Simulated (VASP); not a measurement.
# ZrB2 (P6/mmm) in VASP: further runs, part 2 of 2

VASP 6.6.1. Earlier steps stand in the parts before.

### 3 Electric field gradients, LDA (equal xx and yy strain of +2 %)

File INCAR:

```
  ALGO = Normal
  EDIFF = 1E-8
  ENCUT = 420
  GGA_COMPAT = F
  ISIF = 2
  ISMEAR = -1
  LASPH = T
  LCHARG = F
  LEFG = T
  LREAL = F
  LWAVE = F
  NBANDS = 16
  NELM = 120
  PREC = Accurate
  SIGMA = 0.05
```

File KPOINTS:

```
k-points
0
Gamma
  12 12 9
```

File POSCAR:

```
ZrB2
1.0
    3.2282998220      0.0000000000      0.0000000000
   -1.6141499111      2.7957896569      0.0000000000
    0.0000000000      0.0000000000      3.5200000000
Zr B
1 2
Direct
    0.0000000000      0.0000000000      0.0000000000
    0.3333333333      0.6666666667      0.5000000000
    0.6666666667      0.3333333333      0.5000000000
```

Potentials or basis: VASP PAW LDA potentials, release 64 (Zr_sv, B).

Started as:

```sh
$ cat potpaw_LDA.64/Zr_sv/POTCAR potpaw_LDA.64/B/POTCAR > POTCAR
$ mpirun -np 1 vasp_std > vasp.out
```

OUTCAR:

```text
EDIFF = 1E-8
   ENCUT = 420
   ISIF = 2
   ISMEAR = -1
   LASPH = T
   LREAL = F
   NELM = 120
   PREC = Accurate

 ion  position               nearest neighbor table
   1  0.000  0.000  0.000-   2 2.56   3 2.56   2 2.56   3 2.56   3 2.56   3 2.56   2 2.56   2 2.56
                             3 2.56   3 2.56   2 2.56   2 2.56
   2  0.333  0.667  0.500-   3 1.86   3 1.86   3 1.86   1 2.56   1 2.56   1 2.56   1 2.56   1 2.56
                             1 2.56
   3  0.667  0.333  0.500-   2 1.86   2 1.86   2 1.86   1 2.56   1 2.56   1 2.56   1 2.56   1 2.56
                             1 2.56

  LATTYP: Found a hexagonal cell.
 ALAT       =     3.2282998220
 C/A-ratio  =     1.0903572140

  Lattice vectors:

 A1 = (   3.2282998220,   0.0000000000,   0.0000000000)
 A2 = (  -1.6141499111,   2.7957896569,   0.0000000000)
 A3 = (   0.0000000000,   0.0000000000,   3.5200000000)

Analysis of symmetry for initial positions (statically):
=====================================================================
 Subroutine PRICEL returns:
 Original cell was already a primitive cell.

 Routine SETGRP: Setting up the symmetry group for a
 hexagonal supercell.

 Subroutine GETGRP returns: Found 24 space group operations
 (whereof 24 operations were pure point group operations)
 out of a pool of 24 trial point group operations.

The static configuration has the point symmetry D_6h.

Analysis of symmetry for dynamics (positions and initial velocities):
=====================================================================
 Subroutine PRICEL returns:
 Original cell was already a primitive cell.

 Routine SETGRP: Setting up the symmetry group for a
 hexagonal supercell.

 Subroutine GETGRP returns: Found 24 space group operations
 (whereof 24 operations were pure point group operations)
 out of a pool of 24 trial point group operations.

The dynamic configuration has the point symmetry D_6h.

 Subroutine INISYM returns: Found 24 space group operations
 (whereof 24 operations are pure point group operations),
 and found     1 'primitive' translations

----------------------------------------------------------------------------------------

                                     Primitive cell

  volume of cell :      31.7703

  direct lattice vectors                    reciprocal lattice vectors
     3.228299822  0.000000000  0.000000000     0.309760572  0.178840350  0.000000000
    -1.614149911  2.795789657  0.000000000     0.000000000  0.357680699  0.000000000
     0.000000000  0.000000000  3.520000000     0.000000000  0.000000000  0.284090909

  length of vectors
     3.228299822  3.228299822  3.520000000     0.357680699  0.357680699  0.284090909

  position of ions in fractional coordinates (direct lattice)
     0.000000000  0.000000000  0.000000000
     0.333333333  0.666666667  0.500000000
     0.666666667  0.333333333  0.500000000

  ion indices of the primitive-cell ions
   primitive index   ion index
                 1           1
                 2           2
                 3           3

----------------------------------------------------------------------------------------
[... 80 lines left out ...]
   PSTRESS=    0.0 pullay stress
   NELECT =      18.0000    total number of electrons
   NUPDOWN=      -1.0000    fix difference up-down
   EMIN   =  10.00;   EMAX   =-10.00  energy-range for DOS
   EFERMI =   0.00;   METHOD = LEGACY
   ISMEAR =    -1;   SIGMA  =   0.05  broadening in eV -4-tet -1-fermi 0-gaus
   EFERMI_NEDOS =   21; number of points for ismear=-14 and -15
   IALGO  =     38    algorithm
   IMIX   =      4    mixing-type and parameters
     AMIX     =   0.40;   BMIX     =  1.00
     AMIX_MAG =   1.60;   BMIX_MAG =  1.00
  volume/ion in A,a.u.               =      10.59        71.47
  Fermi-wavevector in a.u.,A,eV,Ry     =   1.354644  2.559907 24.967529  1.835062
  Thomas-Fermi vector in A             =   2.481799
   LORBIT       =      0    0 simple, 1 ext, 2 COOP (PROOUT), +10 PAW based schemes
   GGA     = CA    functional components
   LHFCALC =     F    Hartree Fock is set to
   AEXX    =    0.0000 exact exchange contribution
   IVDW    =     0    specifies the selected vdW correction
   LEPSILON=     F    determine dielectric tensor
   LRPA    =     F    only Hartree local field effects (RPA)
 non-spin polarized calculation
  energy-cutoff  :      420.00
  volume of cell :       31.77
 maximum number of plane-waves:       637
 NGX is ok and might be reduce to    24

 number of electron      18.0000001 magnetization

 Free energy of the ion-electron system (eV)
  ---------------------------------------------------
  ext. energy  EPLUGINS =         0.00000000
  ---------------------------------------------------
  free energy    TOTEN  =       -27.36808567 eV

  energy without entropy =      -27.36582460  energy(sigma->0) =      -27.36695513

 E-fermi :  10.1678     XC(G=0): -12.4382

 val. band max:       10.0624170238   @ k =   0.0000   0.0000   0.2222
 cond. band min:      10.1868310194   @ k =   0.1667   0.1667   0.1111
 fundamental gap:      0.1244139956
 Fermi energy:        10.1677568954

 k-point     1 :       0.0000    0.0000    0.0000
  band No.  band energies     occupation
      1     -38.3199      2.00000
      2     -16.6287      2.00000
      3     -16.1575      2.00000
      4     -16.1575      2.00000
      5      -2.2836      2.00000
      6       7.3954      2.00000
[... 433 lines left out ...]
      3     -16.5570      2.00000
      4     -16.2932      2.00000
      5      -0.2934      2.00000
      6       3.7557      2.00000
[... 8 lines left out ...]
     15      17.4624      0.00000
     16      20.2533      0.00000

 [... further k-points ...]
[... 5 lines left out ...]
  --------------------------------------------------------------------------------------
  -------------------------------------------------------------------------------------
  Total       -3.6391622     -3.6391622     -1.9940727      0.0000000      0.0000000     -0.0000000
  in kB     -183.5232009   -183.5232009   -100.5612255      0.0000000      0.0000000     -0.0000000
  external PRESSURE =    -155.8692091 kB  Pullay stress =       0.0000000 kB

 VOLUME and BASIS-vectors are now :
 -----------------------------------------------------------------------------
  energy-cutoff  :      420.00
  volume of cell :       31.77
      direct lattice vectors                 reciprocal lattice vectors
     3.228299822  0.000000000  0.000000000     0.309760572  0.178840350  0.000000000
    -1.614149911  2.795789657  0.000000000     0.000000000  0.357680699  0.000000000
     0.000000000  0.000000000  3.520000000     0.000000000  0.000000000  0.284090909

 POSITION                                       TOTAL-FORCE (eV/Angst)
 -----------------------------------------------------------------------------------
      0.00000      0.00000      0.00000         0.000000      0.000000      0.000000
     -0.00000      1.86386      1.76000        -0.000000     -0.000000     -0.000000
      1.61415      0.93193      1.76000         0.000000      0.000000      0.000000
 -----------------------------------------------------------------------------------
    total drift:                               -0.000000      0.000000      0.000000

  FREE ENERGIE OF THE ION-ELECTRON SYSTEM (eV)
  ---------------------------------------------------
  free  energy   TOTEN  =       -27.3680856692 eV

  energy  without entropy=      -27.3658246002  energy(sigma->0) =      -27.36695513

 Electric field gradients (V/A^2)
---------------------------------------------------------------------
 ion       V_xx      V_yy      V_zz      V_xy      V_xz      V_yz
---------------------------------------------------------------------
   1     -20.466   -20.466    40.933     0.000    -0.000     0.000
   2      -0.336    -0.336     0.672    -0.000     0.000    -0.000
   3      -0.336    -0.336     0.672    -0.000     0.000     0.000
---------------------------------------------------------------------

 Electric field gradients after diagonalization (V/A^2)
 (convention: |V_zz| > |V_xx| > |V_yy|)
----------------------------------------------------------------------
 ion       V_xx      V_yy      V_zz     asymmetry (V_yy - V_xx)/ V_zz
----------------------------------------------------------------------
   1     -20.466   -20.466    40.933       0.000
   2      -0.336    -0.336     0.672       0.000
   3      -0.336    -0.336     0.672       0.000
----------------------------------------------------------------------

           NMR quadrupolar parameters

 Cq : quadrupolar parameter    Cq=e*Q*V_zz/h
 eta: asymmetry parameters     (V_yy - V_xx)/ V_zz
 Q  : nuclear electric quadrupole moment in mb (millibarn)
----------------------------------------------------------------------
 ion       Cq(MHz)       eta       Q (mb)
----------------------------------------------------------------------
   1       0.099       0.000       1.000
   2       0.002       0.000       1.000
   3       0.002       0.000       1.000
----------------------------------------------------------------------
```

OSZICAR:

```text
N       E                     dE             d eps       ncg     rms          rms(c)
DAV:   1     0.828161246862E+02    0.82816E+02   -0.85663E+03  3048   0.954E+02
DAV:   2    -0.267536036196E+02   -0.10957E+03   -0.10557E+03  4048   0.261E+02
DAV:   3    -0.299549514013E+02   -0.32013E+01   -0.31912E+01  4488   0.388E+01
DAV:   4    -0.300093432877E+02   -0.54392E-01   -0.54384E-01  3848   0.458E+00
DAV:   5    -0.300106692059E+02   -0.13259E-02   -0.13259E-02  4472   0.509E-01    0.204E+01
DAV:   6    -0.274227692079E+02    0.25879E+01   -0.59136E+00  3952   0.157E+01    0.802E+00
DAV:   7    -0.273739224565E+02    0.48847E-01   -0.59177E-01  4200   0.463E+00    0.304E+00
DAV:   8    -0.273727065774E+02    0.12159E-02   -0.94682E-02  3704   0.242E+00    0.379E-01
DAV:   9    -0.273683618774E+02    0.43447E-02   -0.20814E-02  3816   0.105E+00    0.174E-01
DAV:  10    -0.273680817173E+02    0.28016E-03   -0.14494E-03  3664   0.330E-01    0.392E-02
DAV:  11    -0.273680870345E+02   -0.53172E-05   -0.54277E-05  4120   0.660E-02    0.892E-03
DAV:  12    -0.273680858932E+02    0.11414E-05   -0.26080E-06  3792   0.128E-02    0.593E-03
DAV:  13    -0.273680856611E+02    0.23204E-06   -0.51040E-07  4760   0.585E-03    0.131E-03
DAV:  14    -0.273680856692E+02   -0.81081E-08   -0.22308E-08  3232   0.135E-03
   1 F= -.27368086E+02 E0= -.27366955E+02  d E =-.226107E-02
```

stdout:

```text
POSCAR found type information on POSCAR ZrB
 POSCAR found :  2 types and       3 ions
 scaLAPACK will be used
 LDA part: xc-table for (Slater(with rela. corr.)+CA(PZ))
 , standard interpolation
 POSCAR, INCAR and KPOINTS ok, starting setup
 FFT: planning ... GRIDC
 FFT: planning ... GRID_SOFT
 FFT: planning ... GRID
 WAVECAR not read
 entering main loop
ion   1

ion   2

ion   3
```

Run time: 55 s. Hardware: 1 thread of Intel Xeon 8481C, shared host; peak memory 0.15 GiB.

What came out:

| Item | Value |
| --- | --- |
| Free energy | -27.3681 eV |
| Pressure | -15.6 GPa |
| Band gap on the k mesh | zero (bands 9 and 10 overlap by 0.98 eV) |
| Largest electric field gradient by atom | Zr +40.9; B +0.7 V/Å² |

Stress tensor (GPa, compression positive):
```
-18.35   0.00   0.00
  0.00 -18.35   0.00
  0.00   0.00 -10.06
```

Levels at points of the mesh, in eV from the Fermi level:
| k point | band 5 | band 6 | band 7 | band 8 | band 9 | band 10 | band 11 | band 12 | band 13 | band 14 |
| --- | --- | --- | --- | --- | --- | --- | --- | --- | --- | --- |
| (0.00, 0.00, 0.00) | -12.45 | -2.77 | -2.77 | -2.53 | -2.20 | 3.15 | 3.15 | 4.08 | 4.08 | 4.41 |
| (0.50, 0.00, 0.00) | -8.81 | -8.39 | -3.70 | -3.10 | -2.68 | 2.15 | 2.19 | 4.48 | 4.69 | 6.37 |

Electric field gradients, principal values (V/Å²):
```tsv
atom	least	middle	greatest (by size)
1 Zr	-20.466	-20.466	40.933
2 B	-0.336	-0.336	0.672
3 B	-0.336	-0.336	0.672
```

Caveat: the cell differs from its parent crystal (equal xx and yy strain of +2 %); the stress differs along the axes, from -18 to -10 GPa; without QUAD_EFG the Cq values of the log hold for a quadrupole moment of 1 mb, not for the nuclei.

### 4 Electric field gradients, LDA (equal xx and yy strain of +3 %)

File INCAR:

```
SYSTEM = ZrB2
  ALGO = Normal
  EDIFF = 1E-8
  ENCUT = 420
  GGA_COMPAT = .False.
  ISIF = 2
  ISMEAR = -1
  LASPH = .True.
  LCHARG = .False.
  LEFG = .True.
  LREAL = .False.
  LWAVE = .False.
  NBANDS = 16
  NELM = 120
  PREC = Accurate
  SIGMA = 0.05
```

File KPOINTS:

```
k-points
0
Gamma
  12 12 9
  0 0 0
```

File POSCAR:

```
ZrB2
1.0
    3.2599498203      0.0000000000      0.0000000000
   -1.6299749102      2.8231993595      0.0000000000
    0.0000000000      0.0000000000      3.5200000000
Zr B
1 2
Direct
    0.0000000000      0.0000000000      0.0000000000
    0.3333333333      0.6666666667      0.5000000000
    0.6666666667      0.3333333333      0.5000000000
```

Potentials or basis: VASP PAW LDA potentials, release 64 (Zr_sv, B).

Started as:

```sh
$ cat potpaw_LDA.64/Zr_sv/POTCAR potpaw_LDA.64/B/POTCAR > POTCAR
$ mpirun -np 1 vasp_std > vasp.out
```

OUTCAR:

```text
SYSTEM = ZrB2
   EDIFF = 1E-8
   ENCUT = 420
   ISIF = 2
   ISMEAR = -1
   LASPH = .True.
   LREAL = .False.
   NELM = 120
   PREC = Accurate

 ion  position               nearest neighbor table
   1  0.000  0.000  0.000-   2 2.58   3 2.58   2 2.58   3 2.58   3 2.58   3 2.58   2 2.58   2 2.58
                             3 2.58   3 2.58   2 2.58   2 2.58
   2  0.333  0.667  0.500-   3 1.88   3 1.88   3 1.88   1 2.58   1 2.58   1 2.58   1 2.58   1 2.58
                             1 2.58
   3  0.667  0.333  0.500-   2 1.88   2 1.88   2 1.88   1 2.58   1 2.58   1 2.58   1 2.58   1 2.58
                             1 2.58

  LATTYP: Found a hexagonal cell.
 ALAT       =     3.2599498203
 C/A-ratio  =     1.0797712217
[... 683 lines left out ...]
 ion       V_xx      V_yy      V_zz      V_xy      V_xz      V_yz
---------------------------------------------------------------------
   1     -19.327   -19.327    38.654     0.000    -0.000    -0.000
   2      -0.083    -0.083     0.166    -0.000     0.000     0.000
   3      -0.083    -0.083     0.166    -0.000     0.000     0.000
---------------------------------------------------------------------

 Electric field gradients after diagonalization (V/A^2)
 (convention: |V_zz| > |V_xx| > |V_yy|)
----------------------------------------------------------------------
 ion       V_xx      V_yy      V_zz     asymmetry (V_yy - V_xx)/ V_zz
----------------------------------------------------------------------
   1     -19.327   -19.327    38.654       0.000
   2      -0.083    -0.083     0.166       0.000
   3      -0.083    -0.083     0.166       0.000
----------------------------------------------------------------------

           NMR quadrupolar parameters

 Cq : quadrupolar parameter    Cq=e*Q*V_zz/h
 eta: asymmetry parameters     (V_yy - V_xx)/ V_zz
 Q  : nuclear electric quadrupole moment in mb (millibarn)
----------------------------------------------------------------------
 ion       Cq(MHz)       eta       Q (mb)
----------------------------------------------------------------------
   1       0.093       0.000       1.000
   2       0.000       0.000       1.000
   3       0.000       0.000       1.000
----------------------------------------------------------------------
```

OSZICAR:

```text
N       E                     dE             d eps       ncg     rms          rms(c)
DAV:   1     0.802023686161E+02    0.80202E+02   -0.85387E+03  3064   0.953E+02
DAV:   2    -0.266643690643E+02   -0.10687E+03   -0.10327E+03  4056   0.261E+02
DAV:   3    -0.298228143158E+02   -0.31584E+01   -0.31489E+01  4616   0.384E+01
DAV:   4    -0.298653036562E+02   -0.42489E-01   -0.42484E-01  3752   0.417E+00
DAV:   5    -0.298661337104E+02   -0.83005E-03   -0.83004E-03  4520   0.415E-01    0.197E+01
DAV:   6    -0.273410649246E+02    0.25251E+01   -0.58329E+00  3952   0.154E+01    0.767E+00
DAV:   7    -0.272933176603E+02    0.47747E-01   -0.57519E-01  4184   0.454E+00    0.290E+00
DAV:   8    -0.272916516791E+02    0.16660E-02   -0.90987E-02  3688   0.235E+00    0.374E-01
DAV:   9    -0.272874569182E+02    0.41948E-02   -0.20573E-02  3856   0.103E+00    0.173E-01
DAV:  10    -0.272871830014E+02    0.27392E-03   -0.14509E-03  3664   0.326E-01    0.382E-02
DAV:  11    -0.272871881736E+02   -0.51722E-05   -0.53464E-05  4144   0.653E-02    0.836E-03
DAV:  12    -0.272871869435E+02    0.12301E-05   -0.26194E-06  3776   0.121E-02    0.588E-03
DAV:  13    -0.272871867090E+02    0.23447E-06   -0.53357E-07  4744   0.586E-03    0.135E-03
DAV:  14    -0.272871867195E+02   -0.10414E-07   -0.21714E-08  3120   0.133E-03    0.628E-04
DAV:  15    -0.272871867145E+02    0.49968E-08   -0.29468E-09  1904   0.517E-04
   1 F= -.27287187E+02 E0= -.27285970E+02  d E =-.243436E-02
```

Run time: 22 s. Hardware: 1 thread of Intel Xeon 8481C, shared host; peak memory 0.15 GiB.

Results:

* Free energy: -27.2872 eV
* Pressure: -19.4 GPa
* Band gap on the k mesh: zero (bands 9 and 10 overlap by 0.85 eV)
* Largest electric field gradient by atom: Zr +38.7; B +0.2 V/Å²

Stress tensor (GPa, compression positive):
```
-23.15   0.00   0.00
  0.00 -23.15   0.00
  0.00   0.00 -11.90
```

Electric field gradients, principal values (V/Å²):
| atom | least | middle | greatest (by size) |
| --- | --- | --- | --- |
| 1 Zr | -19.327 | -19.327 | 38.654 |
| 2 B | -0.083 | -0.083 | 0.166 |
| 3 B | -0.083 | -0.083 | 0.166 |

Caveat: the cell differs from its parent crystal (equal xx and yy strain of +3 %); the stress differs along the axes, from -23 to -12 GPa; without QUAD_EFG the Cq values of the log hold for a quadrupole moment of 1 mb, not for the nuclei.

### 5 Overview

| cell | gap on the mesh (eV) | pressure (GPa) |
| --- | --- | --- |
| a = 3.165, b = 3.165, c = 3.414 Å, angles 90.0, 90.0, 120.0°, 3 atoms | none | 0.5 |
| a = 3.228, b = 3.228, c = 3.520 Å, angles 90.0, 90.0, 120.0°, 3 atoms | none | -15.6 |
| a = 3.260, b = 3.260, c = 3.520 Å, angles 90.0, 90.0, 120.0°, 3 atoms | none | -19.4 |

Alike in all rows: task electric field gradients; level LDA; potentials or basis VASP PAW LDA potentials, release 64 (Zr_sv, B); no spin polarisation; k mesh 12 × 12 × 9; cutoff (eV) 420; smearing fermi-dirac 0.05 eV.

Caveats: the stress differs along the axes, from -3 to 8 GPa (at least some runs); the stress differs along the axes, from -18 to -10 GPa (at least some runs); the stress differs along the axes, from -23 to -12 GPa (at least some runs).

Absolute energies hang on the potentials; compare differences alone.

The gap in the log of VASP goes by the Fermi energy; the results here count the filled bands.